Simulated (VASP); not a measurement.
Set up this calculation in VASP 6.6.1, as the native input.

| Item | Value |
| --- | --- |
| Task | single point |
| Functional | PBE |
| Potentials or basis | VASP PAW PBE potentials, release 64 (S, Mo_sv) |
| Cutoff | 400 eV |
| k mesh | 12 × 12 × 1 |
| Occupations | gaussian, width 0.05 eV |
| Spin | no spin polarisation |
| Dipole correction | yes |
| Further INCAR settings | ALGO = Normal; EDIFF = 1e-06; NBANDS = 20; NELMDL = -8 |

The structure of MoS2 lies in POSCAR:

```
MoS2
1.0
    3.1690000000      0.0000000000      0.0000000000
   -1.5845000000      2.7444345050      0.0000000000
    0.0000000000      0.0000000000     26.2605920000
S Mo
2 1
Direct
    0.3333333333      0.6666666666      0.4403993634
    0.3333333333      0.6666666666      0.5596006366
    0.6666666667      0.3333333334      0.5000000000
```

The input as run:

INCAR

```
SYSTEM = MoS2
ALGO = Normal ; DIPOL = 0.5 0.5 0.500
EDIFF = 1E-6 ; ENCUT = 400
GGA = PE ; GGA_COMPAT = .FALSE.
IDIPOL = 3 ; ISIF = 2
ISMEAR = 0 ; LASPH = .TRUE.
LCHARG = .FALSE. ; LDIPOL = .TRUE.
LREAL = .FALSE. ; LWAVE = .FALSE.
NBANDS = 20 ; NELM = 120
NELMDL = -8 ; PREC = Accurate
SIGMA = 0.05
```

KPOINTS

```
k-points
0
G
  12 12 1
  0 0 0
```

Potentials or basis: VASP PAW PBE potentials, release 64 (S, Mo_sv).

Run with:

```bash
$ cat potpaw_PBE.64/S/POTCAR potpaw_PBE.64/Mo_sv/POTCAR > POTCAR
$ mpirun -np 1 vasp_std > vasp.out
```

It gave:

```json
{
 "Largest force": "0.043 eV/Å",
 "Band gap on the k mesh": "1.73 eV"
}
```

Run time: 2.8 min on 1 thread of AMD EPYC (Zen 3) (shared host), peak memory 0.27 GiB.
